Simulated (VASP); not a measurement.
# B4W8C (a cell with a defect) in VASP: further runs

B4W8C (a cell with a defect) is run at these levels: LDA; tasks: single point.

Program: VASP 6.6.1. These are calculated values, not measurements. Logs are shortened: lines on timing, memory, paths and dates and some standing lists are left out, and cuts for length are marked.

**1. The cell of the first run**

The cell holds a defect, 13 atoms: a = 5.567 Å, b = 5.567 Å, c = 4.766 Å, α = 90.00°, β = 90.00°, γ = 90.00°.

**2. Single point, LDA**

INCAR reads:

```
  PREC = Accurate
  ENCUT = 520
  EDIFF = 1E-6
  ISMEAR = -1
  SIGMA = 0.15
  LREAL = F
  LASPH = T
  NELM = 120
  ALGO = Normal
  ISIF = 2
  LWAVE = F
  LCHARG = F
  NBANDS = 76
  GGA_COMPAT = F
```

KPOINTS reads:

```
regular mesh
0
Gamma
  2 2 2
```

POSCAR reads:

```
B4W8C
1.0
    5.5671680000      0.0000000000      0.0000000000
    0.0000000000      5.5671680000      0.0000000000
    0.0000000000      0.0000000000      4.7658790000
B W C
4 8 1
Direct
   -0.0431637773     -0.0342723625      0.2891386877
   -0.0644313231      0.0022273443      0.6300201914
    0.4611680481      0.4528693943      0.7584749844
    0.5104031350      0.4800106625      0.2636239821
    0.3302397197      0.1501301919      0.4759877454
    0.8024726396      0.3508067297      0.4913259443
    0.1302816800      0.3272040650     -0.0199123813
    0.6940333038      0.1463041891      0.0052036571
    0.8279074747      0.6932968432      0.0238151241
    0.3397957453      0.7814026809      0.0648568711
    0.6616829239      0.8077715636      0.5209951826
    0.1380773851      0.6806872004      0.5296609503
    0.1256114419      0.9842167508      0.8375579825
```

Potentials or basis: VASP PAW LDA potentials, release 64 (B, W_sv, C).

Started as:

```
$ cat potpaw_LDA.64/B/POTCAR potpaw_LDA.64/W_sv/POTCAR potpaw_LDA.64/C/POTCAR > POTCAR
$ mpirun -np 1 vasp_std > vasp.out
```

OUTCAR:

```text
PREC = Accurate
   ENCUT = 520
   EDIFF = 1E-6
   ISMEAR = -1
   LREAL = F
   LASPH = T
   NELM = 120
   ISIF = 2

 ion  position               nearest neighbor table
   1  0.957  0.966  0.289-   2 1.64   9 2.10  11 2.17  12 2.20   8 2.23   5 2.48   6 2.50  10 2.60
                             7 2.67
   2  0.936  0.002  0.630-  13 1.45   1 1.64  11 1.94  12 2.17   6 2.18   8 2.38   5 2.46   9 2.62
                             7 2.69
   3  0.461  0.453  0.758-   7 2.24   5 2.28   6 2.36  10 2.44   8 2.44  12 2.46  11 2.54   9 2.75
[... 4 lines left out ...]
                            12 2.84  10 2.84   6 2.86   8 3.02   6 3.14  12 3.15   8 3.23  10 3.48
   6  0.802  0.351  0.491-   4 2.08   2 2.18   3 2.36   1 2.50  12 2.63   8 2.65  11 2.67   8 2.77
                             5 2.86   9 2.94   7 2.96   7 3.05  11 3.13   5 3.14   9 3.18
   7  0.130  0.327  0.980-  13 2.03   3 2.24   8 2.63   4 2.65   9 2.65   1 2.67   2 2.69   5 2.79
                            10 2.81   5 2.83  12 2.91   6 2.96   6 3.05  12 3.28  10 3.28   8 3.30
   8  0.694  0.146  0.005-   1 2.23   2 2.38   3 2.44   4 2.45   9 2.63   7 2.63   6 2.65  13 2.69
                             6 2.77  10 2.85  11 2.98   5 3.02  11 3.10   9 3.14   5 3.23   7 3.30
   9  0.828  0.693  0.024-   1 2.10   4 2.42  13 2.48   2 2.62  11 2.62   8 2.63  11 2.65   7 2.65
                             3 2.75  10 2.77  10 2.90  12 2.92   6 2.94  12 2.97   8 3.14   6 3.18
  10  0.340  0.781  0.065-  13 1.97   4 2.15   3 2.44  12 2.55   1 2.60   9 2.77   7 2.81  11 2.82
                             5 2.84  12 2.84   8 2.85   9 2.90  11 3.15   7 3.28   5 3.48
  11  0.662  0.808  0.521-   2 1.94   1 2.17   4 2.35   3 2.54   9 2.62   9 2.65   5 2.66   6 2.67
                            12 2.75  10 2.82   8 2.98  12 3.00   8 3.10   6 3.13  10 3.15
  12  0.138  0.681  0.530-   2 2.17   1 2.20  13 2.24   3 2.46  10 2.55   6 2.63   4 2.67  11 2.75
                             5 2.84  10 2.84   7 2.91   9 2.92   9 2.97  11 3.00   5 3.15   7 3.28
  13  0.126  0.984  0.838-   2 1.45  10 1.97   7 2.03  12 2.24   5 2.26   9 2.48   8 2.69

  LATTYP: Found a simple tetragonal cell.
 ALAT       =     5.5671680000
 C/A-ratio  =     0.8560688307

  Lattice vectors:

 A1 = (   5.5671680000,   0.0000000000,   0.0000000000)
 A2 = (   0.0000000000,   5.5671680000,   0.0000000000)
 A3 = (   0.0000000000,   0.0000000000,   4.7658790000)

Analysis of symmetry for initial positions (statically):
=====================================================================
 Subroutine PRICEL returns:
 Original cell was already a primitive cell.

 Routine SETGRP: Setting up the symmetry group for a
 simple tetragonal supercell.

 Subroutine GETGRP returns: Found  1 space group operations
 (whereof  1 operations were pure point group operations)
 out of a pool of 16 trial point group operations.

The static configuration has the point symmetry C_1 .

Analysis of symmetry for dynamics (positions and initial velocities):
=====================================================================
 Subroutine PRICEL returns:
 Original cell was already a primitive cell.

 Routine SETGRP: Setting up the symmetry group for a
 simple tetragonal supercell.

 Subroutine GETGRP returns: Found  1 space group operations
 (whereof  1 operations were pure point group operations)
 out of a pool of 16 trial point group operations.

The dynamic configuration has the point symmetry C_1 .

 Subroutine INISYM returns: Found  1 space group operations
 (whereof  1 operations are pure point group operations),
 and found     1 'primitive' translations

----------------------------------------------------------------------------------------

                                     Primitive cell

  volume of cell :     147.7106

  direct lattice vectors                    reciprocal lattice vectors
     5.567168000  0.000000000  0.000000000     0.179624542  0.000000000  0.000000000
     0.000000000  5.567168000  0.000000000     0.000000000  0.179624542  0.000000000
     0.000000000  0.000000000  4.765879000     0.000000000  0.000000000  0.209824882

  length of vectors
     5.567168000  5.567168000  4.765879000     0.179624542  0.179624542  0.209824882

  position of ions in fractional coordinates (direct lattice)
     0.956836223  0.965727638  0.289138688
     0.935568677  0.002227344  0.630020191
     0.461168048  0.452869394  0.758474984
[... 39 lines left out ...]
     0.000000000  0.089812271  0.000000000     0.000000000  0.500000000  0.000000000
     0.000000000  0.000000000  0.104912441     0.000000000  0.000000000  0.500000000

  Length of vectors
     0.089812271  0.089812271  0.104912441

  Shift w.r.t. Gamma in fractional coordinates (k-lattice)
     0.000000000  0.000000000  0.000000000

 Subroutine IBZKPT returns following result:
 ===========================================

 Found      8 irreducible k-points:

 Following reciprocal coordinates:
            Coordinates               Weight
  0.000000  0.000000  0.000000      1.000000
  0.500000  0.000000  0.000000      1.000000
  0.000000  0.500000  0.000000      1.000000
  0.500000  0.500000  0.000000      1.000000
  0.000000  0.000000  0.500000      1.000000
  0.500000  0.000000  0.500000      1.000000
  0.000000  0.500000  0.500000      1.000000
  0.500000  0.500000  0.500000      1.000000
   k-points           NKPTS =      8   k-points in BZ     NKDIM =      8   number of bands    NBANDS=     76
   number of dos      NEDOS =    301   number of ions     NIONS =     13
   total plane-waves  NPLWV =  63504
   dimension x,y,z NGX =    42 NGY =   42 NGZ =   36
   dimension x,y,z NGXF=    84 NGYF=   84 NGZF=   72
   ions per type =               4   8   1
   NGX,Y,Z   is equivalent  to a cutoff of  12.54, 12.54, 12.56 a.u.
   NGXF,Y,Z  is equivalent  to a cutoff of  25.08, 25.08, 25.12 a.u.
 SYSTEM =  unknown system
   PREC   = accura    normal or accurate (medium, high low for compatibility)
   ISTART =      0    job   : 0-new  1-cont  2-samecut
   ICHARG =      2    charge: 1-file 2-atom 10-const
   ISPIN  =      1    spin polarized calculation?
   LNONCOLLINEAR =      F non collinear calculations
   LSORBIT =      F    spin-orbit coupling
   LASPH  =      T    aspherical Exc in radial PAW
   ENCUT  =  520.0 eV  38.22 Ry    6.18 a.u.  10.35 10.35  8.86*2*pi/ulx,y,z
   NELM   =    120;   NELMIN=  2; NELMDL= -5     # of ELM steps
   EDIFF  = 0.1E-05   stopping-criterion for ELM
   LREAL  =      F    real-space projection
   EDIFFG = 0.1E-04   stopping-criterion for IOM
   NSW    =      0    number of steps for IOM
   IBRION =     -1    ionic relax: 0-MD 1-quasi-New 2-CG
   NFREE  =      0    steps in history (QN), initial steepest desc. (CG)
   ISIF   =      2    stress and relaxation
   ISYM   =      2    0-nonsym 1-usesym 2-fastsym
   POTIM  = 0.5000    time-step for ionic-motion
   TEBEG  =    0.0;   TEEND  =   0.0 temperature during run
   PSTRESS=    0.0 pullay stress
   NELECT =     128.0000    total number of electrons
   NUPDOWN=      -1.0000    fix difference up-down
   EMIN   =  10.00;   EMAX   =-10.00  energy-range for DOS
   EFERMI =   0.00;   METHOD = LEGACY
   ISMEAR =    -1;   SIGMA  =   0.15  broadening in eV -4-tet -1-fermi 0-gaus
   EFERMI_NEDOS =   21; number of points for ismear=-14 and -15
   IALGO  =     38    algorithm
   IMIX   =      4    mixing-type and parameters
     AMIX     =   0.40;   BMIX     =  1.00
     AMIX_MAG =   1.60;   BMIX_MAG =  1.00
  volume/ion in A,a.u.               =      11.36        76.68
  Fermi-wavevector in a.u.,A,eV,Ry     =   1.560777  2.949441 33.144142  2.436026
  Thomas-Fermi vector in A             =   2.663940
   LORBIT       =      0    0 simple, 1 ext, 2 COOP (PROOUT), +10 PAW based schemes
   GGA     = CA    functional components
   LHFCALC =     F    Hartree Fock is set to
   AEXX    =    0.0000 exact exchange contribution
   IVDW    =     0    specifies the selected vdW correction
   LEPSILON=     F    determine dielectric tensor
   LRPA    =     F    only Hartree local field effects (RPA)
 non-spin polarized calculation
  energy-cutoff  :      520.00
  volume of cell :      147.71
 maximum number of plane-waves:      4013
 NGX is ok and might be reduce to    42

 number of electron     128.0000019 magnetization

 Free energy of the ion-electron system (eV)
  ---------------------------------------------------
  ext. energy  EPLUGINS =         0.00000000
  ---------------------------------------------------
  free energy    TOTEN  =      -149.94573476 eV

  energy without entropy =     -149.46646722  energy(sigma->0) =     -149.70610099

 E-fermi :  11.7656     XC(G=0): -13.9467

 val. band max:       11.7544276127   @ k =   0.0000   0.0000   0.5000
 cond. band min:      11.7842502030   @ k =   0.5000   0.0000   0.5000
 fundamental gap:      0.0298225903
 Fermi energy:        11.7655776882

 k-point     1 :       0.0000    0.0000    0.0000
  band No.  band energies     occupation
      1     -61.9503      2.00000
      2     -61.9083      2.00000
      3     -61.8243      2.00000
      4     -61.8136      2.00000
      5     -61.7577      2.00000
      6     -61.6074      2.00000
[... 621 lines left out ...]
     75      15.0350      0.00000
     76      15.1499      0.00000

------------------------ aborting loop because EDIFF is reached ----------------------------------------

  FORCE on cell =-STRESS in cart. coord.  units (eV):
  Direction    XX          YY          ZZ          XY          YZ          ZX
  --------------------------------------------------------------------------------------
  -------------------------------------------------------------------------------------
  Total       21.1916019     17.6756021     16.4056818     -3.3664280     -3.8737867     11.4977097
  in kB      229.8596294    191.7225216    177.9480363    -36.5147424    -42.0179264    124.7125774
  external PRESSURE =     199.8433958 kB  Pullay stress =       0.0000000 kB

 VOLUME and BASIS-vectors are now :
 -----------------------------------------------------------------------------
  energy-cutoff  :      520.00
  volume of cell :      147.71
      direct lattice vectors                 reciprocal lattice vectors
     5.567168000  0.000000000  0.000000000     0.179624542  0.000000000  0.000000000
     0.000000000  5.567168000  0.000000000     0.000000000  0.179624542  0.000000000
     0.000000000  0.000000000  4.765879000     0.000000000  0.000000000  0.209824882

 POSITION                                       TOTAL-FORCE (eV/Angst)
 -----------------------------------------------------------------------------------
      5.32687      5.37637      1.37800         1.729812      2.771091     -0.408733
      5.20847      0.01240      3.00260         1.438072      2.930029      1.504095
      2.56740      2.52120      3.61480         1.173388      1.375743     -0.293323
      2.84150      2.67230      1.25640        -1.480126     -0.522644     -0.564514
      1.83850      0.83580      2.26850        -1.669165      1.070815      0.681092
      4.46750      1.95300      2.34160         0.957186     -1.681813      0.783933
      0.72530      1.82160      4.67098         2.578621     -0.028415      1.908848
      3.86380      0.81450      0.02480        -2.885061      1.142073     -1.090503
      4.60910      3.85970      0.11350        -0.152736     -3.074547     -0.958097
      1.89170      4.35020      0.30910         1.191776      1.298955     -1.536529
      3.68370      4.49700      2.48300        -6.676823     -1.608308     -0.597951
      0.76870      3.78950      2.52430         2.454439     -2.317550      1.061426
      0.69930      5.47930      3.99170         1.340618     -1.355429     -0.489743
 -----------------------------------------------------------------------------------
    total drift:                               -0.000184      0.000525     -0.000238

  FREE ENERGIE OF THE ION-ELECTRON SYSTEM (eV)
  ---------------------------------------------------
  free  energy   TOTEN  =      -149.9457347575 eV

  energy  without entropy=     -149.4664672193  energy(sigma->0) =     -149.70610099
```

It took 2.6 min on 1 thread of Intel Xeon 8481C, shared host; peak memory 0.23 GiB.

What came out:

| Item | Value |
| --- | --- |
| Free energy | -149.9457 eV |
| Pressure | 20.0 GPa |
| Largest force | 6.894 eV/Å |
| Band gap on the k mesh | zero (bands 64 and 65 overlap by 0.42 eV) |

Forces on the atoms (eV/Å):
```
B    1.730  2.771 -0.409
B    1.438  2.930  1.504
B    1.173  1.376 -0.293
B   -1.480 -0.523 -0.565
W   -1.669  1.071  0.681
W    0.957 -1.682  0.784
W    2.579 -0.028  1.909
W   -2.885  1.142 -1.091
W   -0.153 -3.075 -0.958
W    1.192  1.299 -1.537
W   -6.677 -1.608 -0.598
W    2.454 -2.318  1.061
C    1.341 -1.355 -0.490
```

Caveat: the k points lie up to 0.66 Å⁻¹ apart; the atoms stand as in a frame of molecular dynamics; spin-orbit coupling is left out, which moves the levels of the heavy elements.

(Continued in part 2 of 2.)

The gap in the log of VASP goes by the Fermi energy; the results here count the filled bands.